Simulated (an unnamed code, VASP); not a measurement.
# CaCo: VASP beside the unnamed code

Contents of INCAR:

```
PREC = Accurate
ENCUT = 600
EDIFF = 1E-6
ISMEAR = 0
SIGMA = 0.1
LREAL = False
LASPH = True
NELM = 150
ALGO = Normal
ISIF = 3
LWAVE = False
LCHARG = False
ISPIN = 2
MAGMOM = 0 1.03
LORBIT = 11
LMAXMIX = 4
GGA = PE
IBRION = 2
NSW = 90
EDIFFG = -0.04
```

The input KPOINTS:

```
regular mesh
0
Gamma
  6 6 6
```

Contents of POSCAR:

```
CaCo
1.0
    0.0000000000      2.7745826170      2.7745826170
    2.7745826170      0.0000000000      2.7745826170
    2.7745826170      2.7745826170      0.0000000000
Ca Co
1 1
Direct
    0.0000000000      0.0000000000      0.0000000000
    0.7500000000      0.7500000000      0.7500000000
```

Input for the unnamed code:

```yaml
crystal:
  lattice:
    - [0.0, 2.774582617, 2.774582617]
    - [2.774582617, 0.0, 2.774582617]
    - [2.774582617, 2.774582617, 0.0]
  atoms:
    - { symbol: Ca, position: [0.0, 0.0, 0.0] }
    - { symbol: Co, position: [0.75, 0.75, 0.75], spin: 1.03 }
basis:
  ecutwfc: 420
kpoints:
  mp_grid: { grid: [6, 6, 6] }
hamiltonian:
  xc: pbe
scf:
  occupations: { method: gaussian, width: 0.1 }
  lower_state_search: "off"
output:
  forces: true
  stress: true
  eigenvalues: true
  populations: true
magnetization:
  spin_polarized: true
relax:
  adjacent_minimum: "off"
  f_tol: 0.04
  max_steps: 70
  cell: { stress_tol: 0.4 }
```

Alike in both runs: task relaxation of cell and atoms; functional PBE; k mesh 6 × 6 × 6; occupations gaussian, width 0.1 eV; collinear spin.

|  | VASP | unnamed code |
| --- | --- | --- |
| version | VASP 6.6.1 | unnamed code |
| potentials or method | VASP PAW PBE potentials, release 64 (Ca_sv, Co), cutoff 600 eV | scalar-relativistic, plane waves, PAW |
| valence electrons in the cell | 19 | 27 |

The unnamed code gave:

* gap on the k mesh at the Fermi level, each at its own relaxed structure (eV): none
* net moment per atom (μB): 0.53
* size of the moment on the site where the two differ most (μB): 1.40
* relaxed volume (Å³/atom): 31.81
* relaxed cell length with the largest relative difference (Å): 4.481

Which values does VASP return?

gap on the k mesh at the Fermi level, each at its own relaxed structure (eV): none; net moment per atom (μB): 0.53; size of the moment on the site where the two differ most (μB): 1.40; relaxed volume (Å³/atom): 32.19; relaxed cell length with the largest relative difference (Å): 4.498.

Site moments also hang on the region over which each program counts them. A gap of «none» marks a metal or a gap that the smearing closes. VASP's potentials hold 19 valence electrons a cell and the unnamed code's 27, so a difference there can come from the potentials and not from the codes.

Noted on VASP's run: the volume moved by over 15 %.

Run times:

|  | VASP | unnamed code |
| --- | --- | --- |
| wall time | not given | 41 s |
| run on | 1 core | 1 thread |
| processor | Intel Xeon 6975P-C (Granite Rapids) | Arm Neoverse V1 |
| launch command | `mpirun -np 1 vasp_std > vasp.out` | `dft run input.yaml --threads 1 --pin off --max-ram 2560MiB --backend cpu --events-out ev --progress --plain --runs-dir out` |

Each run was timed once on a shared host, so it is rough. The unnamed code's time covers its whole relaxation, of 9 steps. The unnamed code was a development build. These times show the scale of the cost.
